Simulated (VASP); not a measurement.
Write the native input for VASP 6.6.1 that does the following.

```
Task                               : single point
Functional                         : PBE-based screened hybrid with 15 % exact exchange
Potentials or basis                : VASP PAW PBE potentials, release 64 (Mn_pv, S)
Cutoff                             : 400 eV
k mesh                             : 5 × 5 × 5
Occupations                        : fermi-dirac, width 0.05 eV
Spin                               : collinear spin, ferromagnetic start
Starting moments                   : [4.0, 0.0] μB
Dipole correction                  : no
Grid for exact exchange (PRECFOCK) : Normal
Share of exact exchange            : 0.15
Further INCAR settings             : ALGO = Normal; EDIFF = 1e-06; NBANDS = 20
Screening parameter                : 0.20787 1/Å
```

The system is MnS.

```
CELL_PARAMETERS angstrom
0.00000 2.60450 2.60450
2.60450 0.00000 2.60450
2.60450 2.60450 0.00000
ATOMIC_POSITIONS crystal
Mn 0.00000 0.00000 0.00000
S 0.50000 0.50000 0.50000
```

The input as run:

POSCAR

```
MnS
1.0
    0.0000000000      2.6045000000      2.6045000000
    2.6045000000      0.0000000000      2.6045000000
    2.6045000000      2.6045000000      0.0000000000
Mn S
1 1
Direct
    0.0000000000      0.0000000000      0.0000000000
    0.5000000000      0.5000000000      0.5000000000
```

INCAR.step1

```
PREC     = Accurate       # precision mode
ENCUT    = 400            # plane-wave cutoff, eV
EDIFF    = 1E-5           # SCF threshold, eV
ISMEAR   = -1             # smearing method
SIGMA    = 0.05           # smearing width, eV
LREAL    = F              # projectors in reciprocal space
LASPH    = T              # aspherical terms in the spheres
NELM     = 200            # most SCF steps
ALGO     = Normal         # electronic algorithm
ISIF     = 2              # what is computed and relaxed
LWAVE    = T              # write WAVECAR
LCHARG   = F              # write CHGCAR
ISPIN    = 2              # spin polarisation
MAGMOM   = 4 0            # initial moments
LORBIT   = 11             # projections on sites
LMAXMIX  = 4              # l up to which the mixer works
GGA      = PE             # functional
NBANDS   = 20             # bands
GGA_COMPAT= F
```

INCAR.step2

```
PREC     = Accurate       # precision mode
ENCUT    = 400            # plane-wave cutoff, eV
EDIFF    = 1E-6           # SCF threshold, eV
ISMEAR   = -1             # smearing method
SIGMA    = 0.05           # smearing width, eV
LREAL    = F              # projectors in reciprocal space
LASPH    = T              # aspherical terms in the spheres
NELM     = 200            # most SCF steps
ALGO     = Normal         # electronic algorithm
ISIF     = 2              # what is computed and relaxed
LWAVE    = F              # write WAVECAR
LCHARG   = F              # write CHGCAR
ISPIN    = 2              # spin polarisation
MAGMOM   = 4 0            # initial moments
LORBIT   = 11             # projections on sites
LMAXMIX  = 4              # l up to which the mixer works
GGA      = PE             # functional
LHFCALC  = T              # exact exchange
AEXX     = 0.15           # exact-exchange fraction
HFSCREEN = 0.2078699      # screening, 1/A
PRECFOCK = Normal       
ISTART   = 1            
NBANDS   = 20             # bands
GGA_COMPAT= F
```

KPOINTS

```
Automatic mesh
0
Gamma
  5 5 5
```

Potentials or basis: VASP PAW PBE potentials, release 64 (Mn_pv, S).

The run is started by

```sh
$ cat potpaw_PBE.64/Mn_pv/POTCAR potpaw_PBE.64/S/POTCAR > POTCAR
$ cp INCAR.step1 INCAR
$ mpirun -np 1 vasp_std > vasp.out
$ cp INCAR.step2 INCAR
$ mpirun -np 1 vasp_std > vasp.out
```

It gave:

* Pressure: 1.0 GPa
* Band gap on the k mesh: 0.40 eV (least direct gap 2.34 eV)
* Net moment: 4.99 μB per cell
* Site moments: Mn +4.51; S +0.13 μB
* Valence electrons inside the program's atomic spheres: Mn 11.27; S 3.78

Caveat: the PAW data sets were made with another functional, which shifts forces and pressure a little; an odd mesh through Γ misses points on the zone boundary, where band edges can lie; a cell with one magnetic atom can't hold antiferromagnetic order, which such compounds often take.

Wall time 19 min on 1 thread of Oxide Virtual Turin-like Processor, on a shared host, peak memory 0.23 GiB.
